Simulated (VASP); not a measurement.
# MgO (I4/mmm) in VASP: single point with r2SCAN

Aim: the single point of MgO with r2SCAN.

Everything below comes from runs of VASP 6.6.1. Logs are shortened: lines on timing, memory, paths and dates and some standing lists are left out, and cuts for length are marked.

**1. The cell of the first run**

It takes space group I4/mmm (No. 139, tetragonal). Conventional cell: a = 3.020 Å, b = 3.020 Å, c = 4.142 Å, α = 90.00°, β = 90.00°, γ = 90.00°. Mg (site symmetry 4/mmm) has 6 O at 2.07 to 2.14 Å within 2.7 Å. O (site symmetry 4/mmm) has 6 Mg at 2.07 to 2.14 Å within 2.7 Å.

**2. Single point, r2SCAN (strain -0.0300 x Voigt [1, 0, 0, 0, 0, 0])**

POSCAR reads:

```
MgO
1.0
    0.0000000000      2.1351500000      2.1351500000
    2.0710955000      0.0000000000      2.1351500000
    2.0710955000      2.1351500000      0.0000000000
Mg O
1 1
Direct
    0.0000000000      0.0000000000      0.0000000000
    0.5000000000      0.5000000000      0.5000000000
```

INCAR.step1 reads:

```
SYSTEM = MgO
PREC = Accurate ; ENCUT = 920
ISMEAR = 0 ; SIGMA = 0.05
LREAL = .FALSE. ; LASPH = .TRUE.
NELM = 120 ; NBANDS = 15
GGA = PE ; ALGO = Normal
EDIFF = 1E-5 ; LWAVE = .TRUE.
LCHARG = .FALSE. ; GGA_COMPAT = .FALSE.
```

INCAR.step2 reads:

```
SYSTEM = MgO
PREC = Accurate ; ENCUT = 920
EDIFF = 1E-6 ; ISMEAR = 0
SIGMA = 0.05 ; LREAL = .FALSE.
LASPH = .TRUE. ; NELM = 120
ALGO = Normal ; ISIF = 2
LWAVE = .FALSE. ; LCHARG = .FALSE.
METAGGA = R2SCAN ; LMIXTAU = .TRUE.
NBANDS = 15 ; ISTART = 1
GGA_COMPAT = .FALSE.
```

KPOINTS reads:

```
Automatic mesh
0
G
  10 10 10
  0 0 0
```

Potentials or basis: VASP PAW PBE potentials, release 64 (Mg_sv, O).

Command:

```sh
$ cat potpaw_PBE.64/Mg_sv/POTCAR potpaw_PBE.64/O/POTCAR > POTCAR
$ cp INCAR.step1 INCAR
$ mpirun -np 1 vasp_std > vasp.out
$ cp INCAR.step2 INCAR
$ mpirun -np 1 vasp_std > vasp.out
```

OUTCAR:

```text
SYSTEM = MgO
   PREC = Accurate
   ENCUT = 920
   EDIFF = 1E-6
   ISMEAR = 0
   LREAL = .FALSE.
   LASPH = .TRUE.
   NELM = 120
   ISIF = 2
   METAGGA = R2SCAN
   ISTART = 1

 ion  position               nearest neighbor table
   1  0.000  0.000  0.000-   2 2.07   2 2.07
   2  0.500  0.500  0.500-   1 2.07   1 2.07

  LATTYP: Found a body centered tetragonal cell.
 ALAT       =     3.0195580877
 C/A-ratio  =     1.3717871555

  Lattice vectors:

 A1 = (  -2.0710955000,   0.0000000000,  -2.1351500000)
 A2 = (  -2.0710955000,   0.0000000000,   2.1351500000)
 A3 = (   2.0710955000,   2.1351500000,   0.0000000000)

Analysis of symmetry for initial positions (statically):
=====================================================================
 Subroutine PRICEL returns:
 Original cell was already a primitive cell.

 Routine SETGRP: Setting up the symmetry group for a
 body centered tetragonal supercell.

 Subroutine GETGRP returns: Found 16 space group operations
 (whereof 16 operations were pure point group operations)
 out of a pool of 16 trial point group operations.

The static configuration has the point symmetry D_4h.

Analysis of symmetry for dynamics (positions and initial velocities):
=====================================================================
 Subroutine PRICEL returns:
 Original cell was already a primitive cell.

 Routine SETGRP: Setting up the symmetry group for a
 body centered tetragonal supercell.

 Subroutine GETGRP returns: Found 16 space group operations
 (whereof 16 operations were pure point group operations)
 out of a pool of 16 trial point group operations.

The dynamic configuration has the point symmetry D_4h.

 Subroutine INISYM returns: Found 16 space group operations
 (whereof 16 operations are pure point group operations),
 and found     1 'primitive' translations

----------------------------------------------------------------------------------------

                                     Primitive cell

  volume of cell :      18.8837

  direct lattice vectors                    reciprocal lattice vectors
     0.000000000  2.135150000  2.135150000    -0.241418129  0.234175585  0.234175585
     2.071095500  0.000000000  2.135150000     0.241418129 -0.234175585  0.234175585
     2.071095500  2.135150000  0.000000000     0.241418129  0.234175585 -0.234175585

  length of vectors
     3.019558088  2.974609570  2.974609570     0.409828161  0.409828161  0.409828161

  position of ions in fractional coordinates (direct lattice)
[... 90 lines left out ...]
   NELECT =      16.0000    total number of electrons
   NUPDOWN=      -1.0000    fix difference up-down
   EMIN   =  10.00;   EMAX   =-10.00  energy-range for DOS
   EFERMI =   0.00;   METHOD = LEGACY
   ISMEAR =     0;   SIGMA  =   0.05  broadening in eV -4-tet -1-fermi 0-gaus
   EFERMI_NEDOS =   21; number of points for ismear=-14 and -15
   IALGO  =     38    algorithm
   IMIX   =      4    mixing-type and parameters
     AMIX     =   0.40;   BMIX     =  1.00
     AMIX_MAG =   1.60;   BMIX_MAG =  1.00
  volume/ion in A,a.u.               =       9.44        63.72
  Fermi-wavevector in a.u.,A,eV,Ry     =   1.549123  2.927418 32.651011  2.399782
  Thomas-Fermi vector in A             =   2.653975
   LORBIT       =      0    0 simple, 1 ext, 2 COOP (PROOUT), +10 PAW based schemes
   METAGGA = R2SCAN    functional components
   LHFCALC =     F    Hartree Fock is set to
   AEXX    =    0.0000 exact exchange contribution
   IVDW    =     0    specifies the selected vdW correction
   LEPSILON=     F    determine dielectric tensor
   LRPA    =     F    only Hartree local field effects (RPA)
 non-spin polarized calculation
 Gauss-broadening in eV      SIGMA  =   0.05
  energy-cutoff  :      920.00
  volume of cell :       18.88
 maximum number of plane-waves:      1219
 NGX is ok and might be reduce to    30

 number of electron      15.9999998 magnetization

 Free energy of the ion-electron system (eV)
  ---------------------------------------------------
  ext. energy  EPLUGINS =         0.00000000
  ---------------------------------------------------
  free energy    TOTEN  =       -16.14591333 eV

  energy without entropy =      -16.14591333  energy(sigma->0) =      -16.14591333

 E-fermi :   2.9505     XC(G=0): -11.9806

 val. band max:        2.4514356918   @ k =   0.0000   0.0000   0.0000
 cond. band min:       7.9590286824   @ k =   0.0000   0.0000   0.0000
 fundamental gap:      5.5075929907
 Fermi energy:         2.9505010969

 k-point     1 :       0.0000    0.0000    0.0000
  band No.  band energies     occupation
      1     -72.5764      2.00000
      2     -37.6707      2.00000
      3     -37.6707      2.00000
      4     -37.6498      2.00000
      5     -15.7060      2.00000
      6       2.3804      2.00000
      7       2.4514      2.00000
      8       2.4514      2.00000
      9       7.9590      0.00000
     10      19.1318      0.00000
     11      19.1318      0.00000
     12      19.4528      0.00000
     13      23.3149      0.00000
     14      24.6157      0.00000
[... 401 lines left out ...]
      2     -37.7257      2.00000
      3     -37.6896      2.00000
      4     -37.6726      2.00000
      5     -14.5450      2.00000
      6      -1.1043      2.00000
      7       1.1328      2.00000
      8       1.4007      2.00000
      9      12.9626      0.00000
     10      13.6316      0.00000
     11      17.0184      0.00000
     12      21.8153      0.00000
     13      22.2742      0.00000
     14      28.7243      0.00000
     15      30.6416      0.00000

 [... further k-points ...]

------------------------ aborting loop because EDIFF is reached ----------------------------------------

  FORCE on cell =-STRESS in cart. coord.  units (eV):
  Direction    XX          YY          ZZ          XY          YZ          ZX
  --------------------------------------------------------------------------------------
  -------------------------------------------------------------------------------------
  Total        0.3183624     -0.4574580     -0.4574580      0.0000000      0.0000000      0.0000000
  in kB       27.0112976    -38.8127915    -38.8127915      0.0000000      0.0000000      0.0000000
  external PRESSURE =     -16.8714285 kB  Pullay stress =       0.0000000 kB

 VOLUME and BASIS-vectors are now :
 -----------------------------------------------------------------------------
  energy-cutoff  :      920.00
  volume of cell :       18.88
      direct lattice vectors                 reciprocal lattice vectors
     0.000000000  2.135150000  2.135150000    -0.241418129  0.234175585  0.234175585
     2.071095500  0.000000000  2.135150000     0.241418129 -0.234175585  0.234175585
     2.071095500  2.135150000  0.000000000     0.241418129  0.234175585 -0.234175585

 POSITION                                       TOTAL-FORCE (eV/Angst)
 -----------------------------------------------------------------------------------
      0.00000      0.00000      0.00000         0.000000      0.000000     -0.000000
      2.07110      2.13515      2.13515        -0.000000      0.000000      0.000000
 -----------------------------------------------------------------------------------
    total drift:                                0.000000      0.000000      0.000000

  FREE ENERGIE OF THE ION-ELECTRON SYSTEM (eV)
  ---------------------------------------------------
  free  energy   TOTEN  =       -16.1459133329 eV

  energy  without entropy=      -16.1459133329  energy(sigma->0) =      -16.14591333
```

OUTCAR.step1:

```text
SYSTEM = MgO
   PREC = Accurate
   ENCUT = 920
   ISMEAR = 0
   LREAL = .FALSE.
   LASPH = .TRUE.
[... 655 lines left out ...]
      0.00000      0.00000      0.00000         0.000000     -0.000000      0.000000
      2.07110      2.13515      2.13515        -0.000000      0.000000     -0.000000
 -----------------------------------------------------------------------------------
    total drift:                                0.000000      0.000000      0.000000

  FREE ENERGIE OF THE ION-ELECTRON SYSTEM (eV)
  ---------------------------------------------------
  free  energy   TOTEN  =       -11.8714942400 eV

  energy  without entropy=      -11.8714942400  energy(sigma->0) =      -11.87149424
```

OSZICAR.step1:

```text
N       E                     dE             d eps       ncg     rms          rms(c)
DAV:   1     0.165224672124E+03    0.16522E+03   -0.14334E+04  3060   0.189E+03
DAV:   2    -0.756573852446E+01   -0.17279E+03   -0.16339E+03  3508   0.449E+02
DAV:   3    -0.133774252776E+02   -0.58117E+01   -0.57796E+01  4160   0.794E+01
DAV:   4    -0.134780198182E+02   -0.10059E+00   -0.10057E+00  3371   0.996E+00
DAV:   5    -0.134798209810E+02   -0.18012E-02   -0.18012E-02  4098   0.112E+00    0.862E+00
DAV:   6    -0.118943448920E+02    0.15855E+01   -0.26038E+00  3333   0.148E+01    0.284E+00
DAV:   7    -0.118825677242E+02    0.11777E-01   -0.14729E-01  3613   0.349E+00    0.173E+00
DAV:   8    -0.118726904257E+02    0.98773E-02   -0.40168E-02  3739   0.229E+00    0.358E-01
DAV:   9    -0.118713061092E+02    0.13843E-02   -0.40825E-03  3494   0.592E-01    0.102E-01
DAV:  10    -0.118715028616E+02   -0.19675E-03   -0.30298E-04  3725   0.191E-01    0.479E-02
DAV:  11    -0.118714942400E+02    0.86217E-05   -0.26663E-05  3774   0.515E-02
   1 F= -.11871494E+02 E0= -.11871494E+02  d E =-.137148E-13
```

It took 4.7 min on 1 thread of Intel Xeon 6975P-C (Granite Rapids), shared host; peak memory 0.2 GiB.

What came out:

| Quantity | Value |
| --- | --- |
| Free energy | -16.1459 eV |
| Pressure | -1.7 GPa |
| Band gap on the k mesh | 5.51 eV |

Stress tensor (GPa, compression positive):
```
 2.70  0.00  0.00
 0.00 -3.88  0.00
 0.00  0.00 -3.88
```

Caveat: the cell differs from its parent crystal (strain -0.0300 x Voigt [1, 0, 0, 0, 0, 0]); the stress differs along the axes, from -4 to 3 GPa; the PAW data sets were made with another functional, which shifts forces and pressure a little.
